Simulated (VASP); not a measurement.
Wanted: the native input for a VASP 6.6.1 run.

```yaml
Task: single point
Functional: r2SCAN
Potentials_or_basis: VASP PAW PBE potentials, release 64 (Na_pv, H)
Cutoff: 550 eV
k_mesh: 6 × 6 × 6
Occupations: methfessel-paxton, width 0.2 eV
Spin: no spin polarisation
Dipole_correction: no
Further_INCAR_settings: ALGO = Normal; EDIFF = 1e-06; NBANDS = 11
```

Crystal: NaH.

```
CELL_PARAMETERS angstrom
0.00000 2.39751 2.39751
2.39751 0.00000 2.39751
2.39751 2.39751 0.00000
ATOMIC_POSITIONS crystal
Na 0.00000 0.00000 0.00000
H 0.50000 0.50000 0.50000
```

These files were run (other wordings do the same):

POSCAR

```
NaH
1.0
    0.0000000000      2.3975122917      2.3975122917
    2.3975122917      0.0000000000      2.3975122917
    2.3975122917      2.3975122917      0.0000000000
Na H
1 1
Direct
    0.0000000000      0.0000000000      0.0000000000
    0.5000000000      0.5000000000      0.5000000000
```

INCAR.step1

```
SYSTEM = NaH
  PREC = Accurate
  ENCUT = 550
  ISMEAR = 1
  SIGMA = 0.2
  LREAL = .FALSE.
  LASPH = .TRUE.
  NELM = 120
  NBANDS = 11
  GGA = PE
  ALGO = Normal
  EDIFF = 1E-5
  LWAVE = .TRUE.
  LCHARG = .FALSE.
  GGA_COMPAT = .FALSE.
```

INCAR.step2

```
SYSTEM = NaH
  PREC = Accurate
  ENCUT = 550
  EDIFF = 1E-6
  ISMEAR = 1
  SIGMA = 0.2
  LREAL = .FALSE.
  LASPH = .TRUE.
  NELM = 120
  ALGO = Normal
  ISIF = 2
  LWAVE = .FALSE.
  LCHARG = .TRUE.
  METAGGA = R2SCAN
  LMIXTAU = .TRUE.
  LELF = .TRUE.
  LVHAR = .TRUE.
  NBANDS = 11
  ISTART = 1
  GGA_COMPAT = .FALSE.
```

KPOINTS

```
Automatic mesh
0
G
  6 6 6
  0 0 0
```

Potentials or basis: VASP PAW PBE potentials, release 64 (Na_pv, H).

Command:

```console
$ cat potpaw_PBE.64/Na_pv/POTCAR potpaw_PBE.64/H/POTCAR > POTCAR
$ cp INCAR.step1 INCAR
$ mpirun -np 1 vasp_std > vasp.out
$ cp INCAR.step2 INCAR
$ mpirun -np 1 vasp_std > vasp.out
```

Results of the run:

```json
{
 "Pressure": "-0.3 GPa",
 "Band gap on the k mesh": "4.46 eV (least direct gap 5.26 eV)"
}
```

Caveat: the structure was generated, so it needn't be the stable form of NaH; the PAW data sets were made with another functional, which shifts forces and pressure a little.

Wall time 50 s on 1 thread of Intel Xeon 8259CL, with other jobs on the host, peak memory 0.16 GiB.
